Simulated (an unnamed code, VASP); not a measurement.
# Two plane-wave programs on Ca

```
Ca
1.0
     3.83790    0.00000    0.00000
    -1.91895    3.32372    0.00000
     0.00000    0.00000   12.62004
Ca
4
Cartesian
  0.0000 0.0000 0.0000
  0.0000 2.2158 9.4650
  0.0000 0.0000 6.3100
  1.9189 1.1079 3.1550
```

Alike in both runs: functional PBE; dispersion D3(BJ); k mesh 12 × 12 × 4; occupations gaussian, width 0.1 eV; no spin polarisation.

The unnamed code relaxed the structure, and its values are those at the end. VASP's run is a single point on that final structure, the one shown.

|  | VASP | unnamed code |
| --- | --- | --- |
| version | VASP 6.6.1 | unnamed code |
| potentials or method | VASP PAW PBE potentials, release 64 (Ca_sv) | scalar-relativistic, plane waves, PAW |
| plane-wave cutoff (eV) | 500 | 420 |
| valence electrons in the cell | 40 | 40 |

|  | VASP | unnamed code | unnamed code less VASP |
| --- | --- | --- | --- |
| gap on the k mesh at the Fermi level (eV) | none | none | - |
| pressure (GPa) | 0.0 | 0.0 | -0.01 |

A gap of «none» marks a metal or a gap that the smearing closes.

Time and hardware:

|  | unnamed code | VASP |
| --- | --- | --- |
| wall time | 57 s | not given |
| run on | 1 thread | 1 core |
| processor | Arm Neoverse V1 | Intel Xeon 8259CL |
| launch command | `dft run input.yaml --threads 1 --pin off --max-ram 2560MiB --backend cpu --events-out ev --progress --plain --runs-dir out` | `mpirun -np 1 vasp_std > vasp.out` |

Each run was timed once on a host shared with other jobs, which can slow it. The unnamed code's time covers its whole relaxation, of 5 steps. The unnamed code was a development build.
